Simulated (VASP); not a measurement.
Write the native input for VASP 6.6.1 that does the following.

```yaml
Task: single point
Functional: PBE
Potentials_or_basis: VASP PAW PBE potentials, release 64 (I)
Cutoff: 500 eV
k_mesh: 15 × 15 × 14
Occupations: fermi-dirac, width 0.1 eV
Spin: no spin polarisation
Dipole_correction: no
Further_INCAR_settings: ALGO = Normal; EDIFF = 1e-06; NBANDS = 10
```

The structure of I lies in POSCAR:

```
I
1.0
    3.1092847684      0.0000000000      0.0000000000
   -1.5546423842      2.6927195970      0.0000000000
    0.0000000000      0.0000000000      2.7577160141
I
1
Direct
    0.0000000000      0.0000000000      0.0000000000
```

These files were run (other wordings do the same):

INCAR

```
SYSTEM = I
PREC     = Accurate       ! precision mode
ENCUT    = 500            ! plane-wave cutoff, eV
EDIFF    = 1E-6           ! SCF threshold, eV
ISMEAR   = -1             ! smearing method
SIGMA    = 0.1            ! smearing width, eV
LREAL    = .FALSE.        ! projectors in reciprocal space
LASPH    = .TRUE.         ! aspherical terms in the spheres
NELM     = 120            ! most SCF steps
ALGO     = Normal         ! electronic algorithm
ISIF     = 2              ! what is computed and relaxed
LWAVE    = .FALSE.        ! write WAVECAR
LCHARG   = .FALSE.        ! write CHGCAR
GGA      = PE             ! functional
NBANDS   = 10             ! bands
GGA_COMPAT= .FALSE.
```

KPOINTS

```
Automatic mesh
0
G
  15 15 14
  0 0 0
```

Potentials or basis: VASP PAW PBE potentials, release 64 (I).

Command:

```sh
$ cat potpaw_PBE.64/I/POTCAR > POTCAR
$ mpirun -np 1 vasp_std > vasp.out
```

Results of the run:

```
Pressure               : 46.9 GPa
Band gap on the k mesh : zero (an odd number of electrons rules out a gap without spin polarisation)
```

Caveat: the cell stands under pressure; spin-orbit coupling is left out, which moves the levels of the heavy elements; an odd number of electrons without spin polarisation forces a metal; a magnetic or distorted state may lie lower.

It took 33 s on 1 thread of Intel Xeon 8481C, on a shared host, peak memory 0.16 GiB.
